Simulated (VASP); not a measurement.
Write the native input for VASP 6.6.1 that does the following.

```
Task                   : single point
Functional             : PBE
Potentials or basis    : VASP PAW PBE potentials, release 64 (Ti_sv)
Cutoff                 : 400 eV
k mesh                 : 1 × 1 × 1
Occupations            : fermi-dirac, width 0.1 eV
Spin                   : collinear spin, ferromagnetic start
Starting moments       : [1.0] μB
Dipole correction      : no
Further INCAR settings : ALGO = Normal; EDIFF = 1e-06; NBANDS = 16
```

The structure of Ti lies in POSCAR:

```
Ti
1.0
    8.5000000000      0.0000000000      0.0000000000
    0.0000000000      8.5000000000      0.0000000000
    0.0000000000      0.0000000000      8.5000000000
Ti
1
Direct
    0.0000000000      0.0000000000      0.0000000000
```

The input as run:

INCAR

```
SYSTEM = Ti
  PREC = Accurate
  ENCUT = 400
  EDIFF = 1E-6
  ISMEAR = -1
  SIGMA = 0.1
  LREAL = .False.
  LASPH = .True.
  NELM = 200
  ALGO = Normal
  ISIF = 2
  LWAVE = .False.
  LCHARG = .False.
  ISPIN = 2
  MAGMOM = 1
  LORBIT = 11
  LMAXMIX = 4
  GGA = PE
  NBANDS = 16
  GGA_COMPAT = .False.
```

KPOINTS

```
regular mesh
0
Gamma
  1 1 1
  0 0 0
```

Potentials or basis: VASP PAW PBE potentials, release 64 (Ti_sv).

Command:

```console
$ cat potpaw_PBE.64/Ti_sv/POTCAR > POTCAR
$ mpirun -np 1 vasp_gam > vasp.out
```

Results of the run:

The gap between the frontier levels is 0.18 eV, the net moment is 2.92 μB per cell and the site moments are Ti +2.06 μB. The valence electrons inside the program's atomic spheres are Ti 10.12.

It took 36 s on 1 thread of AMD EPYC 7R13 Processor (Zen 3), with other jobs on the host, peak memory 0.47 GiB.
